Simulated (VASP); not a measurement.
# Ba3SbS2: single point with PBE

Crystal: Ba3SbS2.

```
CELL_PARAMETERS angstrom
3.97806 0.00000 0.00000
0.00000 3.97806 0.00000
0.00000 0.00000 14.80317
ATOMIC_POSITIONS crystal
Ba 0.00000 0.00000 0.66477
Ba 0.00000 0.00000 0.33523
Ba 0.50000 0.50000 0.50000
Sb 0.00000 0.00000 0.00000
S 0.50000 0.50000 0.86814
S 0.50000 0.50000 0.13186
```

The cell was generated, and may not be a known phase.

```json
{
  "Program": "VASP 6.6.1",
  "Task": "single point",
  "Functional": "PBE",
  "Potentials or basis": "VASP PAW PBE potentials, release 64 (Ba_sv, Sb, S)",
  "Cutoff": "520 eV",
  "k mesh": "4 × 4 × 2",
  "Occupations": "gaussian, width 0.1 eV",
  "Spin": "no spin polarisation",
  "Dipole correction": "no",
  "Further INCAR settings": "ALGO = Normal; EDIFF = 1e-06; NBANDS = 32"
}
```

```yaml
Pressure: -2.2 GPa
Largest_force: 2.317 eV/Å
Band_gap_on_the_k_mesh: zero (an odd number of electrons rules out a gap without spin polarisation)
```

Forces in eV/Å, atoms in the order of the input:
```
Ba   0.000  0.000  2.317
Ba   0.000  0.000 -2.317
Ba   0.000  0.000  0.000
Sb   0.000  0.000  0.000
S    0.000  0.000  0.696
S    0.000  0.000 -0.696
```

Stress tensor (GPa, compression positive):
```
-1.23  0.00  0.00
 0.00 -1.23  0.00
 0.00  0.00 -4.25
```

Levels at points of the mesh, in eV from the Fermi level:
| k point | band 21 | band 22 | band 23 | band 24 | band 25 | band 26 | band 27 | band 28 |
| --- | --- | --- | --- | --- | --- | --- | --- | --- |
| (0.00, 0.00, 0.00) | -0.93 | -0.91 | -0.53 | -0.49 | -0.49 | 0.30 | 0.43 | 1.95 |
| (0.50, 0.00, 0.00) | -0.72 | -0.42 | -0.27 | 0.43 | 0.43 | 1.30 | 1.39 | 1.45 |
| (0.50, 0.50, 0.00) | -1.11 | -0.90 | -0.66 | -0.27 | -0.04 | -0.04 | 0.37 | 0.37 |
| (0.00, 0.00, 0.50) | -1.06 | -0.91 | -0.49 | -0.49 | -0.20 | 0.28 | 0.30 | 1.92 |
| (0.50, 0.00, 0.50) | -0.61 | -0.42 | -0.27 | 0.30 | 0.32 | 1.30 | 1.32 | 1.42 |
| (0.50, 0.50, 0.50) | -1.45 | -0.93 | -0.22 | -0.22 | -0.20 | -0.20 | 0.37 | 0.62 |

Wall time 110 s on 1 thread of Oxide Virtual Turin-like Processor, on a shared host, peak memory 0.31 GiB.

Caveat: the k points lie up to 0.39 Å⁻¹ apart, too coarse for converged energies and pressures of a metal; spin-orbit coupling is left out, which moves the levels of the heavy elements; an odd number of electrons without spin polarisation forces a metal; a magnetic or distorted state may lie lower.
